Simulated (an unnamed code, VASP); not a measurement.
# One calculation of LaY4F, two programs

The input INCAR:

```
  PREC = Accurate
  ENCUT = 1350
  EDIFF = 1E-6
  ISMEAR = 0
  SIGMA = 0.1
  LREAL = F
  LASPH = T
  NELM = 200
  ALGO = Normal
  ISIF = 2
  LWAVE = F
  LCHARG = T
  GGA = PE
  LELF = T
  LVHAR = T
  NBANDS = 40
  GGA_COMPAT = F
  LMAXMIX = 6
```

File KPOINTS:

```
regular mesh
0
Gamma
  4 4 4
```

Contents of POSCAR:

```
LaY4F
1.0
    0.0000000000      4.1117122500      4.1117122500
    4.1117122500      0.0000000000      4.1117122500
    4.1117122500      4.1117122500      0.0000000000
La Y F
1 4 1
Direct
    0.5000000000      0.5000000000      0.5000000000
    0.1927543900      0.6024152000      0.6024152000
    0.6024152000      0.6024152000      0.6024152000
    0.6024152000      0.1927543900      0.6024152000
    0.6024152000      0.6024152000      0.1927543900
    0.0000000000      0.0000000000      0.0000000000
```

Input for the unnamed code:

```yaml
crystal:
  lattice:
    - [0.0, 4.11171225, 4.11171225]
    - [4.11171225, 0.0, 4.11171225]
    - [4.11171225, 4.11171225, 0.0]
  atoms:
    - { symbol: La, position: [0.5, 0.5, 0.5] }
    - { symbol: "Y", position: [0.19275439, 0.6024152, 0.6024152] }
    - { symbol: "Y", position: [0.6024152, 0.6024152, 0.6024152] }
    - { symbol: "Y", position: [0.6024152, 0.19275439, 0.6024152] }
    - { symbol: "Y", position: [0.6024152, 0.6024152, 0.19275439] }
    - { symbol: F, position: [0.0, 0.0, 0.0] }
basis:
  ecutwfc: 420
kpoints:
  mp_grid: { grid: [4, 4, 4] }
hamiltonian:
  xc: pbe
scf:
  occupations: { method: gaussian, width: 0.1 }
  lower_state_search: "off"
output:
  forces: true
  stress: true
  eigenvalues: true
```

Change from the starting cell: species swapped into the RbBH4 type (F-43m, No. 216).

Alike in both runs: task single point; functional PBE; k mesh 4 × 4 × 4; occupations gaussian, width 0.1 eV; no spin polarisation.

|  | VASP | unnamed code |
| --- | --- | --- |
| version | VASP 6.6.1 | unnamed code |
| potentials or method | VASP PAW PBE potentials, release 64 (La, Y_sv, F_h) | scalar-relativistic, plane waves, PAW |
| plane-wave cutoff (eV) | 1350 | 420 |
| valence electrons in the cell | 62 | 62 |

```csv
,VASP,unnamed code,unnamed code less VASP
gap on the k mesh at the Fermi level (eV),none,none,-
rms of the force components (eV/Å),41.073,79.222,+38.1489
```

Atom by atom the forces differ by 120.295 eV/Å (rms over components). A gap of «none» marks a metal or a gap that the smearing closes.

Neither program's run includes spin-orbit coupling.

How long it took:

- unnamed code: 25 s of wall time on 1 thread of an Arm Neoverse V2, started by `dft run input.yaml --threads 1 --pin off --max-ram 2560MiB --backend cpu --events-out ev --progress --plain --runs-dir out`.

Each run was timed once on a host shared with other jobs, which can slow it. A time includes anything else that the run computed. The unnamed code was a development build.
